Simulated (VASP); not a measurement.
# FrCl (Fm-3m) in VASP: further runs

FrCl is run at these levels: PBE; tasks: single point.

All numbers are computed with VASP 6.6.1; they aren't measurements. Logs are shortened: lines on timing, memory, paths and dates and some standing lists are left out, and cuts for length are marked.

### Step 1. The cell of the first run

The structure is cubic, space group Fm-3m (No. 225). Conventional cell: a = 7.296 Å, b = 7.296 Å, c = 7.296 Å, α = 90.00°, β = 90.00°, γ = 90.00°. Fr (site symmetry m-3m) has 6 Cl at 3.65 Å within 4.8 Å. Cl (site symmetry m-3m) has 6 Fr at 3.65 Å within 4.8 Å.

### Step 2. Single point, PBE (48.55 Å³/atom)

Input file INCAR:

```
PREC = Accurate ; ENCUT = 500
EDIFF = 1E-6 ; ISMEAR = 0
SIGMA = 0.05 ; LREAL = F
LASPH = T ; NELM = 120
ALGO = Normal ; ISIF = 2
LWAVE = F ; LCHARG = T
GGA = PE ; LELF = T
LVHAR = T ; NBANDS = 15
GGA_COMPAT = F
```

Input file KPOINTS:

```
Automatic mesh
0
Gamma
  4 4 4
```

Input file POSCAR:

```
FrCl
1.0
    0.0000000000      3.6481117561      3.6481117561
    3.6481117561      0.0000000000      3.6481117561
    3.6481117561      3.6481117561      0.0000000000
Fr Cl
1 1
Direct
    0.5000000000      0.5000000000      0.5000000000
    0.0000000000      0.0000000000      0.0000000000
```

Potentials or basis: VASP PAW PBE potentials, release 64 (Fr_sv, Cl).

Launch:

```bash
cat potpaw_PBE.64/Fr_sv/POTCAR potpaw_PBE.64/Cl/POTCAR > POTCAR
mpirun -np 1 vasp_std > vasp.out
```

OUTCAR:

```text
PREC = Accurate
   ENCUT = 500
   EDIFF = 1E-6
   ISMEAR = 0
   LREAL = F
   LASPH = T
   NELM = 120
   ISIF = 2
   GGA = PE

 ion  position               nearest neighbor table
   1  0.500  0.500  0.500-
   2  0.000  0.000  0.000-

  LATTYP: Found a face centered cubic cell.
 ALAT       =     7.2962235122

  Lattice vectors:

 A1 = (   0.0000000000,   3.6481117561,   3.6481117561)
 A2 = (   3.6481117561,   0.0000000000,   3.6481117561)
 A3 = (   3.6481117561,   3.6481117561,   0.0000000000)

Analysis of symmetry for initial positions (statically):
=====================================================================
 Subroutine PRICEL returns:
 Original cell was already a primitive cell.

 Routine SETGRP: Setting up the symmetry group for a
 face centered cubic supercell.

 Subroutine GETGRP returns: Found 48 space group operations
 (whereof 48 operations were pure point group operations)
 out of a pool of 48 trial point group operations.

The static configuration has the point symmetry O_h .

Analysis of symmetry for dynamics (positions and initial velocities):
=====================================================================
 Subroutine PRICEL returns:
 Original cell was already a primitive cell.

 Routine SETGRP: Setting up the symmetry group for a
 face centered cubic supercell.

 Subroutine GETGRP returns: Found 48 space group operations
 (whereof 48 operations were pure point group operations)
 out of a pool of 48 trial point group operations.

The dynamic configuration has the point symmetry O_h .

 Subroutine INISYM returns: Found 48 space group operations
 (whereof 48 operations are pure point group operations),
 and found     1 'primitive' translations

----------------------------------------------------------------------------------------

                                     Primitive cell

  volume of cell :      97.1034

  direct lattice vectors                    reciprocal lattice vectors
     0.000000000  3.648111756  3.648111756    -0.137057205  0.137057205  0.137057205
     3.648111756  0.000000000  3.648111756     0.137057205 -0.137057205  0.137057205
     3.648111756  3.648111756  0.000000000     0.137057205  0.137057205 -0.137057205

  length of vectors
     5.159209123  5.159209123  5.159209123     0.237390042  0.237390042  0.237390042

  position of ions in fractional coordinates (direct lattice)
     0.500000000  0.500000000  0.500000000
     0.000000000  0.000000000  0.000000000

  ion indices of the primitive-cell ions
   primitive index   ion index
                 1           1
                 2           2

----------------------------------------------------------------------------------------

 KPOINTS: Automatic mesh

Automatic generation of k-mesh.
 Grid dimensions read from file:
 generate k-points for:    4    4    4

 Generating k-lattice:

  Cartesian coordinates                     Fractional coordinates (reciprocal lattice)
    -0.034264301  0.034264301  0.034264301     0.250000000  0.000000000  0.000000000
     0.034264301 -0.034264301  0.034264301     0.000000000  0.250000000  0.000000000
     0.034264301  0.034264301 -0.034264301     0.000000000  0.000000000  0.250000000

  Length of vectors
     0.059347511  0.059347511  0.059347511

  Shift w.r.t. Gamma in fractional coordinates (k-lattice)
     0.000000000  0.000000000  0.000000000

 Subroutine IBZKPT returns following result:
 ===========================================

 Found      8 irreducible k-points:

 Following reciprocal coordinates:
            Coordinates               Weight
  0.000000  0.000000  0.000000      1.000000
  0.250000  0.000000  0.000000      8.000000
  0.500000  0.000000  0.000000      4.000000
  0.250000  0.250000  0.000000      6.000000
  0.500000  0.250000  0.000000     24.000000
 -0.250000  0.250000  0.000000     12.000000
  0.500000  0.500000  0.000000      3.000000
 -0.250000  0.500000  0.250000      6.000000
   k-points           NKPTS =      8   k-points in BZ     NKDIM =      8   number of bands    NBANDS=     15
   number of dos      NEDOS =    301   number of ions     NIONS =      2
   total plane-waves  NPLWV =  64000
   dimension x,y,z NGX =    40 NGY =   40 NGZ =   40
   dimension x,y,z NGXF=    80 NGYF=   80 NGZF=   80
   ions per type =               1   1
   NGX,Y,Z   is equivalent  to a cutoff of  12.89, 12.89, 12.89 a.u.
   NGXF,Y,Z  is equivalent  to a cutoff of  25.78, 25.78, 25.78 a.u.
 SYSTEM =  unknown system
   PREC   = accura    normal or accurate (medium, high low for compatibility)
   ISTART =      0    job   : 0-new  1-cont  2-samecut
   ICHARG =      2    charge: 1-file 2-atom 10-const
   ISPIN  =      1    spin polarized calculation?
   LNONCOLLINEAR =      F non collinear calculations
   LSORBIT =      F    spin-orbit coupling
   LASPH  =      T    aspherical Exc in radial PAW
   ENCUT  =  500.0 eV  36.75 Ry    6.06 a.u.   9.41  9.41  9.41*2*pi/ulx,y,z
   NELM   =    120;   NELMIN=  2; NELMDL= -5     # of ELM steps
   EDIFF  = 0.1E-05   stopping-criterion for ELM
   LREAL  =      F    real-space projection
   EDIFFG = 0.1E-04   stopping-criterion for IOM
   NSW    =      0    number of steps for IOM
   IBRION =     -1    ionic relax: 0-MD 1-quasi-New 2-CG
   NFREE  =      0    steps in history (QN), initial steepest desc. (CG)
   ISIF   =      2    stress and relaxation
   ISYM   =      2    0-nonsym 1-usesym 2-fastsym
   POTIM  = 0.5000    time-step for ionic-motion
   TEBEG  =    0.0;   TEEND  =   0.0 temperature during run
   PSTRESS=    0.0 pullay stress
   NELECT =      16.0000    total number of electrons
   NUPDOWN=      -1.0000    fix difference up-down
   EMIN   =  10.00;   EMAX   =-10.00  energy-range for DOS
   EFERMI =   0.00;   METHOD = LEGACY
   ISMEAR =     0;   SIGMA  =   0.05  broadening in eV -4-tet -1-fermi 0-gaus
   EFERMI_NEDOS =   21; number of points for ismear=-14 and -15
   IALGO  =     38    algorithm
   IMIX   =      4    mixing-type and parameters
     AMIX     =   0.40;   BMIX     =  1.00
     AMIX_MAG =   1.60;   BMIX_MAG =  1.00
  volume/ion in A,a.u.               =      48.55       327.64
  Fermi-wavevector in a.u.,A,eV,Ry     =   0.897505  1.696038 10.959691  0.805515
  Thomas-Fermi vector in A             =   2.020097
   LORBIT       =      0    0 simple, 1 ext, 2 COOP (PROOUT), +10 PAW based schemes
   GGA     = PE    functional components
   LHFCALC =     F    Hartree Fock is set to
   AEXX    =    0.0000 exact exchange contribution
   IVDW    =     0    specifies the selected vdW correction
   LEPSILON=     F    determine dielectric tensor
   LRPA    =     F    only Hartree local field effects (RPA)
 non-spin polarized calculation
 Gauss-broadening in eV      SIGMA  =   0.05
  energy-cutoff  :      500.00
  volume of cell :       97.10
 maximum number of plane-waves:      2488
 NGX is ok and might be reduce to    40
   NGX = 19   NGY = 19   NGZ = 19

 number of electron      16.0000002 magnetization

 Free energy of the ion-electron system (eV)
  ---------------------------------------------------
  ext. energy  EPLUGINS =         0.00000000
  ---------------------------------------------------
  free energy    TOTEN  =        -6.36306297 eV

  energy without entropy =       -6.36306297  energy(sigma->0) =       -6.36306297

 E-fermi :  -1.2107     XC(G=0):  -6.9778

 val. band max:       -1.5145141990   @ k =   0.5000   0.5000   0.0000
 cond. band min:       2.6685527010   @ k =   0.0000   0.0000   0.0000
 fundamental gap:      4.1830668999
 Fermi energy:        -1.2107255354

 k-point     1 :       0.0000    0.0000    0.0000
  band No.  band energies     occupation
      1     -22.6764      2.00000
      2     -13.4378      2.00000
      3      -6.3703      2.00000
      4      -6.3703      2.00000
      5      -6.3703      2.00000
      6      -1.6069      2.00000
      7      -1.6069      2.00000
      8      -1.6069      2.00000
      9       2.6686      0.00000
     10       5.4806      0.00000
     11       5.4806      0.00000
     12       5.4806      0.00000
     13       6.4913      0.00000
     14       6.4913      0.00000
     15       8.2357      0.00000

 k-point     2 :       0.2500    0.0000    0.0000
  band No.  band energies     occupation
      1     -22.6694      2.00000
      2     -13.4502      2.00000
      3      -6.4528      2.00000
      4      -6.3755      2.00000
      5      -6.3755      2.00000
      6      -1.9288      2.00000
      7      -1.7564      2.00000
      8      -1.7564      2.00000
      9       3.8481      0.00000
     10       5.2861      0.00000
     11       6.0903      0.00000
     12       6.0903      0.00000
     13       7.2421      0.00000
     14       7.2421      0.00000
     15       9.8295      0.00000

 k-point     3 :       0.5000    0.0000    0.0000
  band No.  band energies     occupation
      1     -22.6624      2.00000
      2     -13.4626      2.00000
      3      -6.5340      2.00000
      4      -6.3805      2.00000
      5      -6.3805      2.00000
      6      -2.1777      2.00000
      7      -1.8963      2.00000
      8      -1.8963      2.00000
      9       4.9692      0.00000
     10       6.0568      0.00000
     11       7.0976      0.00000
     12       7.0976      0.00000
     13       8.6662      0.00000
     14       8.6662      0.00000
     15       8.9076      0.00000

 k-point     4 :       0.2500    0.2500    0.0000
  band No.  band energies     occupation
      1     -22.6672      2.00000
      2     -13.4442      2.00000
      3      -6.4643      2.00000
      4      -6.4583      2.00000
      5      -6.4583      2.00000
      6      -1.9598      2.00000
      7      -1.5946      2.00000
      8      -1.5946      2.00000
      9       3.8884      0.00000
     10       4.5273      0.00000
     11       6.7465      0.00000
     12       6.7465      0.00000
     13       6.9237      0.00000
     14       7.5523      0.00000
     15      10.3192      0.00000

 k-point     5 :       0.5000    0.2500    0.0000
  band No.  band energies     occupation
      1     -22.6604      2.00000
      2     -13.4463      2.00000
      3      -6.6382      2.00000
      4      -6.5086      2.00000
      5      -6.4655      2.00000
      6      -1.8562      2.00000
      7      -1.7247      2.00000
      8      -1.7098      2.00000
      9       4.6942      0.00000
     10       5.3952      0.00000
     11       6.7788      0.00000
     12       7.5280      0.00000
     13       7.7190      0.00000
     14       8.3846      0.00000
     15       8.7755      0.00000

 k-point     6 :      -0.2500    0.2500    0.0000
  band No.  band energies     occupation
      1     -22.6625      2.00000
      2     -13.4523      2.00000
      3      -6.5702      2.00000
      4      -6.4873      2.00000
      5      -6.3827      2.00000
      6      -2.0635      2.00000
      7      -1.8794      2.00000
      8      -1.5867      2.00000
      9       4.8724      0.00000
     10       5.2834      0.00000
     11       6.6132      0.00000
     12       6.6576      0.00000
     13       7.9949      0.00000
     14       8.3111      0.00000
     15       8.8758      0.00000

 k-point     7 :       0.5000    0.5000    0.0000
  band No.  band energies     occupation
      1     -22.6584      2.00000
      2     -13.4299      2.00000
      3      -6.8070      2.00000
      4      -6.5457      2.00000
      5      -6.5457      2.00000
      6      -1.5561      2.00000
      7      -1.5561      2.00000
      8      -1.5145      2.00000
      9       3.9700      0.00000
     10       5.2373      0.00000
     11       7.1599      0.00000
     12       7.5526      0.00000
     13       7.6332      0.00000
     14       8.8841      0.00000
     15       8.8841      0.00000

 k-point     8 :      -0.2500    0.5000    0.2500
  band No.  band energies     occupation
      1     -22.6582      2.00000
      2     -13.4400      2.00000
      3      -6.6791      2.00000
      4      -6.6791      2.00000
      5      -6.4120      2.00000
      6      -1.9471      2.00000
      7      -1.5503      2.00000
      8      -1.5503      2.00000
      9       5.2201      0.00000
     10       5.2201      0.00000
     11       6.3239      0.00000
     12       6.6850      0.00000
     13       8.4075      0.00000
     14       8.9260      0.00000
     15       9.5350      0.00000

------------------------ aborting loop because EDIFF is reached ----------------------------------------

  FORCE on cell =-STRESS in cart. coord.  units (eV):
  Direction    XX          YY          ZZ          XY          YZ          ZX
  --------------------------------------------------------------------------------------
  -------------------------------------------------------------------------------------
  Total       -0.2003281     -0.2003281     -0.2003281      0.0000000     -0.0000000      0.0000000
  in kB       -3.3053552     -3.3053552     -3.3053552      0.0000000     -0.0000000      0.0000000
  external PRESSURE =      -3.3053552 kB  Pullay stress =       0.0000000 kB

 VOLUME and BASIS-vectors are now :
 -----------------------------------------------------------------------------
  energy-cutoff  :      500.00
  volume of cell :       97.10
      direct lattice vectors                 reciprocal lattice vectors
     0.000000000  3.648111756  3.648111756    -0.137057205  0.137057205  0.137057205
     3.648111756  0.000000000  3.648111756     0.137057205 -0.137057205  0.137057205
     3.648111756  3.648111756  0.000000000     0.137057205  0.137057205 -0.137057205

 POSITION                                       TOTAL-FORCE (eV/Angst)
 -----------------------------------------------------------------------------------
      3.64811      3.64811      3.64811        -0.000000     -0.000000     -0.000000
      0.00000      0.00000      0.00000         0.000000      0.000000      0.000000
 -----------------------------------------------------------------------------------
    total drift:                                0.000000     -0.000000     -0.000000

  FREE ENERGIE OF THE ION-ELECTRON SYSTEM (eV)
  ---------------------------------------------------
  free  energy   TOTEN  =        -6.3630629687 eV

  energy  without entropy=       -6.3630629687  energy(sigma->0) =       -6.36306297
```

It took 53 s on 1 thread of Intel Xeon 8259CL, shared host; peak memory 0.24 GiB.

What came out:

* Free energy: -6.3631 eV
* Pressure: -0.3 GPa
* Band gap on the k mesh: 4.18 eV (least direct gap 4.28 eV)

Caveat: spin-orbit coupling is left out, which moves the levels of the heavy elements. A k mesh can miss the band edges.

### Step 3. Single point, PBE (47.21 Å³/atom)

This run uses another cell than the first one, of 47.21 Å³/atom.

Input file INCAR:

```
ALGO = Normal
EDIFF = 1E-6
ENCUT = 500
GGA = PE
GGA_COMPAT = False
ISIF = 2
ISMEAR = 0
LASPH = True
LCHARG = False
LREAL = False
LWAVE = False
NBANDS = 15
NELM = 120
PREC = Accurate
SIGMA = 0.05
```

Input file KPOINTS:

```
k-points
0
Gamma
  4 4 4
```

Input file POSCAR:

```
FrCl
1.0
    0.0000000000      3.6142668521      3.6142668521
    3.6142668521      0.0000000000      3.6142668521
    3.6142668521      3.6142668521      0.0000000000
Fr Cl
1 1
Direct
    0.5000000000      0.5000000000      0.5000000000
    0.0000000000      0.0000000000      0.0000000000
```

Potentials or basis: VASP PAW PBE potentials, release 64 (Fr_sv, Cl).

Launch:

```bash
cat potpaw_PBE.64/Fr_sv/POTCAR potpaw_PBE.64/Cl/POTCAR > POTCAR
mpirun -np 1 vasp_std > vasp.out
```

It took 51 s on 1 thread of Intel Xeon 8259CL, shared host; peak memory 0.24 GiB.

Results (log left out):

| Property | Result |
| --- | --- |
| Free energy | -6.3657 eV |
| Pressure | 0.0 GPa |
| Band gap on the k mesh | 4.22 eV (least direct gap 4.35 eV) |

Levels at points of the mesh, in eV from the valence-band top:
| k point | band 4 | band 5 | band 6 | band 7 | band 8 | band 9 | band 10 | band 11 | band 12 | band 13 |
| --- | --- | --- | --- | --- | --- | --- | --- | --- | --- | --- |
| (0.00, 0.00, 0.00) | -4.81 | -4.81 | -0.12 | -0.12 | -0.12 | 4.22 | 7.00 | 7.00 | 7.00 | 8.03 |
| (0.50, 0.00, 0.00) | -4.82 | -4.82 | -0.72 | -0.43 | -0.43 | 6.54 | 7.65 | 8.69 | 8.69 | 10.22 |
| (0.50, 0.50, 0.00) | -5.01 | -5.01 | -0.06 | -0.06 | 0.00 | 5.45 | 6.83 | 8.78 | 9.12 | 9.26 |

Caveat: spin-orbit coupling is left out, which moves the levels of the heavy elements. A k mesh can miss the band edges.

### Step 4. Single point, PBE (51.11 Å³/atom)

This run uses another cell than the first one, of 51.11 Å³/atom.

Input file INCAR:

```
SYSTEM = FrCl
ALGO = Normal
EDIFF = 1E-6
ENCUT = 500
GGA = PE
GGA_COMPAT = .False.
ISIF = 2
ISMEAR = 0
LASPH = .True.
LCHARG = .False.
LREAL = .False.
LWAVE = .False.
NBANDS = 15
NELM = 120
PREC = Accurate
SIGMA = 0.05
```

Input file KPOINTS:

```
k-points
0
Gamma
  4 4 4
  0 0 0
```

Input file POSCAR:

```
FrCl
1.0
    0.0000000000      3.7110225977      3.7110225977
    3.7110225977      0.0000000000      3.7110225977
    3.7110225977      3.7110225977      0.0000000000
Fr Cl
1 1
Direct
    0.5000000000      0.5000000000      0.5000000000
    0.0000000000      0.0000000000      0.0000000000
```

Launch:

```bash
cat potpaw_PBE.64/Fr_sv/POTCAR potpaw_PBE.64/Cl/POTCAR > POTCAR
mpirun -np 1 vasp_std > vasp.out
```

It took 45 s on 1 thread of Intel Xeon 8259CL, shared host; peak memory 0.24 GiB.

The run converged. Its results:

| Item | Value |
| --- | --- |
| Free energy | -6.3458 eV |
| Pressure | -0.8 GPa |
| Band gap on the k mesh | 4.10 eV (least direct gap 4.15 eV) |

Levels at points of the mesh, in eV from the valence-band top:
```csv
k point,band 6,band 7,band 8,band 9,band 10,band 11
"(0.00, 0.00, 0.00)",-0.05,-0.05,-0.05,4.10,6.98,6.98
"(0.50, 0.00, 0.00)",-0.56,-0.30,-0.30,6.37,7.42,8.46
"(0.50, 0.50, 0.00)",-0.02,-0.02,0.00,5.53,6.60,8.47
```

Caveat: spin-orbit coupling is left out, which moves the levels of the heavy elements.

### Step 5. Overview

| cell | gap on the mesh (eV) | pressure (GPa) |
| --- | --- | --- |
| a = 5.159 Å, angles 60.0°, 2 atoms | 4.18 | -0.3 |
| a = 5.111 Å, angles 60.0°, 2 atoms | 4.22 | 0.0 |
| a = 5.248 Å, angles 60.0°, 2 atoms | 4.10 | -0.8 |

Alike in all rows: task single point; level PBE; potentials or basis VASP PAW PBE potentials, release 64 (Fr_sv, Cl); no spin polarisation; k mesh 4 × 4 × 4; cutoff (eV) 500; smearing gaussian 0.05 eV.

Caveats: spin-orbit coupling is left out, which moves the levels of the heavy elements.

Absolute energies hang on the potentials; compare differences alone.
